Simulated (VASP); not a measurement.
# Lu3Zn2Ge (P6/mmm) in VASP: further runs

The runs below take Lu3Zn2Ge through single point, with PBE.

Program: VASP 6.6.1. These are calculated values, not measurements. Logs are shortened: lines on timing, memory, paths and dates and some standing lists are left out, and cuts for length are marked.

### 1 The cell of the first run

The structure is hexagonal, space group P6/mmm (No. 191). Conventional cell: a = 6.453 Å, b = 6.453 Å, c = 4.403 Å, α = 90.00°, β = 90.00°, γ = 120.00°. Lu (site symmetry mmm) has 4 Zn at 2.88 Å and 4 Lu at 3.23 Å and 4 Ge at 3.91 Å within 4.0 Å. Zn (site symmetry -6m2) has 6 Lu at 2.88 Å and 3 Zn at 3.73 Å and 3 Ge at 3.73 Å within 3.8 Å. Within 4.9 Å of Ge (site symmetry 6/mmm) lie 6 Zn at 3.73 Å and 12 Lu at 3.91 Å and 2 Ge at 4.40 Å.

The cell was generated, and may not be a known phase.

### 2 Single point, PBE

File INCAR:

```
ALGO = All ; EDIFF = 1E-6
ENCUT = 620 ; GGA = PE
GGA_COMPAT = False ; ISEARCH = 1
ISIF = 2 ; ISMEAR = 0
KPAR = 4 ; LASPH = True
LCHARG = False ; LREAL = False
LWAVE = False ; NBANDS = 66
NELM = 300 ; PREC = Accurate
SIGMA = 0.1
```

File KPOINTS:

```
k-points
0
Gamma
  6 6 8
```

File POSCAR:

```
Lu3Zn2Ge
1.0
    6.4527797037      0.0000000000      0.0000000000
   -3.2263898519      5.5882711485      0.0000000000
    0.0000000000      0.0000000000      4.4025977044
Lu Zn Ge
3 2 1
Direct
    0.5000000000      0.0000000000      0.5000000000
    0.0000000000      0.5000000000      0.5000000000
    0.5000000000      0.5000000000      0.5000000000
    0.6666666667      0.3333333333      0.0000000000
    0.3333333333      0.6666666667      0.0000000000
    0.0000000000      0.0000000000      0.0000000000
```

Potentials or basis: VASP PAW PBE potentials, release 64 (Lu, Zn, Ge_d).

Command:

```bash
$ cat potpaw_PBE.64/Lu/POTCAR potpaw_PBE.64/Zn/POTCAR potpaw_PBE.64/Ge_d/POTCAR > POTCAR
$ mpirun -np 4 vasp_std > vasp.out
```

OUTCAR:

```text
EDIFF = 1E-6
   ENCUT = 620
   GGA = PE
   ISIF = 2
   ISMEAR = 0
   LASPH = True
   LREAL = False
   NELM = 300
   PREC = Accurate

 ion  position               nearest neighbor table
   1  0.500  0.000  0.500-   4 2.88   5 2.88   4 2.88   5 2.88   2 3.23   2 3.23   3 3.23   3 3.23

   2  0.000  0.500  0.500-   4 2.88   5 2.88   4 2.88   5 2.88   3 3.23   3 3.23   1 3.23   1 3.23

   3  0.500  0.500  0.500-   4 2.88   5 2.88   4 2.88   5 2.88   2 3.23   2 3.23   1 3.23   1 3.23

   4  0.667  0.333  0.000-   2 2.88   2 2.88   1 2.88   1 2.88   3 2.88   3 2.88
   5  0.333  0.667  0.000-   2 2.88   2 2.88   1 2.88   1 2.88   3 2.88   3 2.88
   6  0.000  0.000  0.000-

  LATTYP: Found a hexagonal cell.
 ALAT       =     6.4527797037
 C/A-ratio  =     0.6822792512

  Lattice vectors:

 A1 = (   6.4527797037,   0.0000000000,   0.0000000000)
 A2 = (  -3.2263898519,   5.5882711485,   0.0000000000)
 A3 = (   0.0000000000,   0.0000000000,   4.4025977044)

Analysis of symmetry for initial positions (statically):
=====================================================================
 Subroutine PRICEL returns:
 Original cell was already a primitive cell.

 Routine SETGRP: Setting up the symmetry group for a
 hexagonal supercell.

 Subroutine GETGRP returns: Found 24 space group operations
 (whereof 24 operations were pure point group operations)
 out of a pool of 24 trial point group operations.

The static configuration has the point symmetry D_6h.

Analysis of symmetry for dynamics (positions and initial velocities):
=====================================================================
 Subroutine PRICEL returns:
 Original cell was already a primitive cell.

 Routine SETGRP: Setting up the symmetry group for a
 hexagonal supercell.

 Subroutine GETGRP returns: Found 24 space group operations
 (whereof 24 operations were pure point group operations)
 out of a pool of 24 trial point group operations.

The dynamic configuration has the point symmetry D_6h.

 Subroutine INISYM returns: Found 24 space group operations
 (whereof 24 operations are pure point group operations),
 and found     1 'primitive' translations

[... 96 lines left out ...]
   ISPIN  =      1    spin polarized calculation?
   LNONCOLLINEAR =      F non collinear calculations
   LSORBIT =      F    spin-orbit coupling
   LASPH  =      T    aspherical Exc in radial PAW
   ENCUT  =  620.0 eV  45.57 Ry    6.75 a.u.  13.10 13.10  8.94*2*pi/ulx,y,z
   NELM   =    300;   NELMIN=  2; NELMDL= -5     # of ELM steps
   EDIFF  = 0.1E-05   stopping-criterion for ELM
   LREAL  =      F    real-space projection
   EDIFFG = 0.1E-04   stopping-criterion for IOM
   NSW    =      0    number of steps for IOM
   IBRION =     -1    ionic relax: 0-MD 1-quasi-New 2-CG
   NFREE  =      0    steps in history (QN), initial steepest desc. (CG)
   ISIF   =      2    stress and relaxation
   ISYM   =      2    0-nonsym 1-usesym 2-fastsym
   POTIM  = 0.5000    time-step for ionic-motion
   TEBEG  =    0.0;   TEEND  =   0.0 temperature during run
   PSTRESS=    0.0 pullay stress
   NELECT =     113.0000    total number of electrons
   NUPDOWN=      -1.0000    fix difference up-down
   EMIN   =  10.00;   EMAX   =-10.00  energy-range for DOS
   EFERMI =   0.00;   METHOD = LEGACY
   ISMEAR =     0;   SIGMA  =   0.10  broadening in eV -4-tet -1-fermi 0-gaus
   EFERMI_NEDOS =   21; number of points for ismear=-14 and -15
   IALGO  =     58    algorithm
   IMIX   =      4    mixing-type and parameters
     AMIX     =   0.40;   BMIX     =  1.00
     AMIX_MAG =   1.60;   BMIX_MAG =  1.00
  volume/ion in A,a.u.               =      26.46       178.56
  Fermi-wavevector in a.u.,A,eV,Ry     =   1.461694  2.762202 29.069529  2.136550
  Thomas-Fermi vector in A             =   2.577996
   LORBIT       =      0    0 simple, 1 ext, 2 COOP (PROOUT), +10 PAW based schemes
   GGA     = PE    functional components
   LHFCALC =     F    Hartree Fock is set to
   AEXX    =    0.0000 exact exchange contribution
   IVDW    =     0    specifies the selected vdW correction
   LEPSILON=     F    determine dielectric tensor
   LRPA    =     F    only Hartree local field effects (RPA)
 non-spin polarized calculation
 Gauss-broadening in eV      SIGMA  =   0.10
  energy-cutoff  :      620.00
  volume of cell :      158.76
 maximum number of plane-waves:      5601
 NGX is ok and might be reduce to    54

 number of electron     113.0000039 magnetization

 Free energy of the ion-electron system (eV)
  ---------------------------------------------------
  ext. energy  EPLUGINS =         0.00000000
  ---------------------------------------------------
  free energy    TOTEN  =       -18.83106042 eV

  energy without entropy =      -18.80501150  energy(sigma->0) =      -18.81803596

 E-fermi :   2.1126     XC(G=0): -10.1122

 val. band max:        2.1046487871   @ k =   0.5000   0.0000   0.5000
 cond. band min:       2.1298917104   @ k =   0.1667  -0.0000   0.2500
 fundamental gap:      0.0252429233
 Fermi energy:         2.1126416019

 k-point     1 :       0.0000    0.0000    0.0000
  band No.  band energies     occupation
      1     -54.4950      2.00000
      2     -54.4587      2.00000
      3     -54.4587      2.00000
      4     -25.4397      2.00000
      5     -25.3797      2.00000
      6     -25.3797      2.00000
[... 1645 lines left out ...]
     65       4.5928      0.00000
     66       5.7197      0.00000

 [... further k-points ...]
[... 5 lines left out ...]
  --------------------------------------------------------------------------------------
  -------------------------------------------------------------------------------------
  Total        0.1380579      0.1380579      0.2175113     -0.0000000      0.0000000      0.0000000
  in kB        1.3932807      1.3932807      2.1951238     -0.0000000      0.0000000      0.0000000
  external PRESSURE =       1.6605617 kB  Pullay stress =       0.0000000 kB

 VOLUME and BASIS-vectors are now :
 -----------------------------------------------------------------------------
  energy-cutoff  :      620.00
  volume of cell :      158.76
      direct lattice vectors                 reciprocal lattice vectors
     6.452779704  0.000000000  0.000000000     0.154971973  0.089473110  0.000000000
    -3.226389852  5.588271148  0.000000000     0.000000000  0.178946220  0.000000000
     0.000000000  0.000000000  4.402597704     0.000000000  0.000000000  0.227138627

 POSITION                                       TOTAL-FORCE (eV/Angst)
 -----------------------------------------------------------------------------------
      3.22639      0.00000      2.20130        -0.000000      0.000000      0.000000
     -1.61319      2.79414      2.20130        -0.000000      0.000000      0.000000
      1.61319      2.79414      2.20130        -0.000000      0.000000      0.000000
      3.22639      1.86276      0.00000        -0.000000     -0.000000      0.000000
     -0.00000      3.72551      0.00000         0.000000      0.000000      0.000000
      0.00000      0.00000      0.00000        -0.000000      0.000000      0.000000
 -----------------------------------------------------------------------------------
    total drift:                                0.000000      0.000000      0.000000

  FREE ENERGIE OF THE ION-ELECTRON SYSTEM (eV)
  ---------------------------------------------------
  free  energy   TOTEN  =       -18.8310604177 eV

  energy  without entropy=      -18.8050100585  energy(sigma->0) =      -18.81803524
```

OSZICAR:

```text
N       E                     dE             d eps       ncg     rms           ort
DAV:   1     0.134187990839E+04    0.13419E+04   -0.46653E+04  2310   0.628E+03
DAV:   2     0.242536399188E+03   -0.10993E+04   -0.10375E+04  2310   0.121E+03
DAV:   3     0.153978969608E+02   -0.22714E+03   -0.22105E+03  2310   0.315E+02
DAV:   4    -0.168696079528E+02   -0.32268E+02   -0.31665E+02  2310   0.999E+01
DAV:   5    -0.196772574153E+02   -0.28076E+01   -0.27797E+01  2310   0.230E+01
SDA:   6    -0.175116068238E+02    0.21657E+01   -0.27797E+01  2310   0.851E+01   0.000E+00
CGA:   7    -0.184759321289E+02   -0.96433E+00   -0.98640E+00  2310   0.773E+00  -0.607E-01
CGA:   8    -0.186925161527E+02   -0.21658E+00   -0.21429E+00  2310   0.293E+00   0.157E-01
CGA:   9    -0.187691210681E+02   -0.76605E-01   -0.76732E-01  2310   0.192E+00  -0.169E-02
CGA:  10    -0.188017584742E+02   -0.32637E-01   -0.32635E-01  2310   0.535E-01  -0.141E-03
CGA:  11    -0.188171912199E+02   -0.15433E-01   -0.15446E-01  2310   0.284E-01  -0.151E-03
CGA:  12    -0.188233714274E+02   -0.61802E-02   -0.61806E-02  2310   0.111E-01  -0.492E-04
[... 18 lines left out ...]
CGA:  31    -0.188310595489E+02   -0.11464E-05   -0.11455E-05  2310   0.173E-05   0.102E-07
CGA:  32    -0.188310604177E+02   -0.86888E-06   -0.87560E-06  2310   0.143E-05  -0.719E-07
   1 F= -.18831060E+02 E0= -.18818035E+02  d E =-.260504E-01
```

stdout:

```text
POSCAR found type information on POSCAR LuZnGe
 POSCAR found :  3 types and       6 ions
 scaLAPACK will be used
 LDA part: xc-table for (Slater+PW92), standard interpolation
 POSCAR, INCAR and KPOINTS ok, starting setup
[... 52 lines left out ...]
 gam= 0.797 trial= 0.801  step=  0.9552 mean=  0.8009
 gam= 0.692 g(H,U,f)=  0.240E-05 0.299E-07 0.129E-08 ort(H,U,f) =-0.308E-07-0.361E-07 0.710E-09
 gam= 0.692 trial= 0.816  step=  0.9613 mean=  0.8163
 gam= 0.713 g(H,U,f)=  0.169E-05 0.405E-07 0.160E-08 ort(H,U,f) = 0.488E-07-0.358E-07-0.285E-08
 gam= 0.713 trial= 0.831  step=  1.0073 mean=  0.8308
 gam= 0.825 g(H,U,f)=  0.138E-05 0.422E-07 0.413E-08 ort(H,U,f) =-0.758E-07 0.578E-08-0.189E-08
 gam= 0.825 trial= 0.848  step=  0.8950 mean=  0.8485
 final diagonalization occupied
```

It took 10 min on 4 MPI ranks of AMD EPYC 7R43 (Zen 3), shared host; peak memory 0.99 GiB.

What came out:

```
Free energy            : -18.8311 eV
Pressure               : 0.2 GPa
Band gap on the k mesh : zero (an odd number of electrons rules out a gap without spin polarisation)
```

Stress tensor (GPa, compression positive):
```
0.14 0.00 0.00
0.00 0.14 0.00
0.00 0.00 0.22
```

Levels at points of the mesh, in eV from the Fermi level:
```
           k point  band 54  band 55  band 56  band 57  band 58  band 59  band 60  band 61
(0.00, 0.00, 0.00)    -1.27    -1.25    -1.25    -0.93     0.33     0.66     0.66     0.68
(0.50, 0.00, 0.00)    -0.56    -0.17     0.23     0.35     0.36     0.67     0.70     0.83
(0.00, 0.00, 0.50)    -1.70    -1.70    -0.31    -0.31     0.55     0.55     0.69     2.22
(0.50, 0.00, 0.50)    -1.78    -1.05    -0.01     0.23     0.38     0.44     0.89     1.30
```

Caveat: spin-orbit coupling is left out, which moves the levels of the heavy elements.

### 3 Single point, PBE

This run uses another cell than the first one, of 19.38 Å³/atom.

File INCAR:

```
PREC = Accurate ; ENCUT = 620
EDIFF = 1E-6 ; ISMEAR = 0
SIGMA = 0.1 ; LREAL = False
LASPH = True ; NELM = 300
ALGO = All ; ISIF = 2
LWAVE = False ; LCHARG = False
GGA = PE ; NBANDS = 66
GGA_COMPAT = False ; ISEARCH = 1
KPAR = 4
```

File KPOINTS:

```
regular mesh
0
Gamma
  3 3 6
```

File POSCAR:

```
Lu3Zn2Ge
1.0
    6.2360353500      0.0000000000      0.0000000000
   -3.1180176800      5.4005650300      0.0000000000
    0.0000000000      0.0000000000      3.4518998800
Lu Zn Ge
3 2 1
Direct
    0.5000000000      0.0000000000      0.5000000000
    0.0000000000      0.5000000000      0.5000000000
    0.5000000000      0.5000000000      0.5000000000
    0.6666666700      0.3333333300      0.0000000000
    0.3333333300      0.6666666700      0.0000000000
    0.0000000000      0.0000000000      0.0000000000
```

Potentials or basis: VASP PAW PBE potentials, release 64 (Lu, Zn, Ge_d).

Command:

```bash
$ cat potpaw_PBE.64/Lu/POTCAR potpaw_PBE.64/Zn/POTCAR potpaw_PBE.64/Ge_d/POTCAR > POTCAR
$ mpirun -np 4 vasp_std > vasp.out
```

OUTCAR:

```text
PREC = Accurate
   ENCUT = 620
   EDIFF = 1E-6
   ISMEAR = 0
   LREAL = False
   LASPH = True
   NELM = 300
   ISIF = 2
   GGA = PE

 ion  position               nearest neighbor table
   1  0.500  0.000  0.500-   4 2.49   5 2.49   4 2.49   5 2.49   2 3.12   2 3.12   3 3.12   3 3.12

   2  0.000  0.500  0.500-   4 2.49   5 2.49   4 2.49   5 2.49   1 3.12   1 3.12   3 3.12   3 3.12

   3  0.500  0.500  0.500-   4 2.49   5 2.49   4 2.49   5 2.49   2 3.12   2 3.12   1 3.12   1 3.12

   4  0.667  0.333  0.000-   2 2.49   2 2.49   1 2.49   1 2.49   3 2.49   3 2.49
[... 1023 lines left out ...]
  -------------------------------------------------------------------------------------
  Total       20.2580501     20.2580501     27.8998457     -0.0000000     -0.0000000      0.0000000
  in kB      279.1915470    279.1915468    384.5089247     -0.0000003     -0.0000000      0.0000000
  external PRESSURE =     314.2973395 kB  Pullay stress =       0.0000000 kB

 VOLUME and BASIS-vectors are now :
 -----------------------------------------------------------------------------
  energy-cutoff  :      620.00
  volume of cell :      116.25
      direct lattice vectors                 reciprocal lattice vectors
     6.236035350  0.000000000  0.000000000     0.160358296  0.092582905  0.000000000
    -3.118017680  5.400565030  0.000000000     0.000000000  0.185165810  0.000000000
     0.000000000  0.000000000  3.451899880     0.000000000  0.000000000  0.289695540

 POSITION                                       TOTAL-FORCE (eV/Angst)
 -----------------------------------------------------------------------------------
      3.11802      0.00000      1.72595         0.000000      0.000000      0.000000
     -1.55901      2.70028      1.72595         0.000000      0.000000      0.000000
      1.55901      2.70028      1.72595         0.000000      0.000000      0.000000
      3.11802      1.80019      0.00000         0.000000      0.000000      0.000000
     -0.00000      3.60038      0.00000        -0.000000     -0.000000     -0.000000
      0.00000      0.00000      0.00000         0.000000      0.000000      0.000000
 -----------------------------------------------------------------------------------
    total drift:                                0.000000      0.000000      0.000000

  FREE ENERGIE OF THE ION-ELECTRON SYSTEM (eV)
  ---------------------------------------------------
  free  energy   TOTEN  =       -14.7935151027 eV

  energy  without entropy=      -14.7451828257  energy(sigma->0) =      -14.76934896
```

stdout:

```text
POSCAR found type information on POSCAR LuZnGe
 POSCAR found :  3 types and       6 ions
 scaLAPACK will be used
 LDA part: xc-table for (Slater+PW92), standard interpolation
 POSCAR, INCAR and KPOINTS ok, starting setup
[... 58 lines left out ...]
 gam= 0.665 trial= 0.816  step=  0.9839 mean=  0.8161
 gam= 0.709 g(H,U,f)=  0.246E-05 0.350E-07 0.305E-08 ort(H,U,f) =-0.125E-06-0.397E-07 0.227E-08
 gam= 0.709 trial= 0.833  step=  1.0352 mean=  0.8329
 gam= 0.872 g(H,U,f)=  0.213E-05 0.432E-07 0.464E-08 ort(H,U,f) =-0.749E-07-0.164E-07-0.445E-08
 gam= 0.872 trial= 0.853  step=  0.7884 mean=  0.8531
 gam= 0.654 g(H,U,f)=  0.139E-05 0.340E-07 0.395E-08 ort(H,U,f) = 0.481E-07 0.222E-08-0.136E-08
 gam= 0.654 trial= 0.847  step=  0.8888 mean=  0.8467
 final diagonalization occupied
```

Wall time 94 s (4 MPI ranks of Intel Xeon 6975P-C (Granite Rapids), shared host); peak memory 0.43 GiB.

Results:

```yaml
Free_energy: -14.7935 eV
Pressure: 31.4 GPa
Band_gap_on_the_k_mesh: zero (an odd number of electrons rules out a gap without spin polarisation)
```

Caveat: the k points lie up to 0.39 Å⁻¹ apart, too coarse for converged energies and pressures of a metal; spin-orbit coupling is left out, which moves the levels of the heavy elements.

The gap in the log of VASP goes by the Fermi energy; the results here count the filled bands.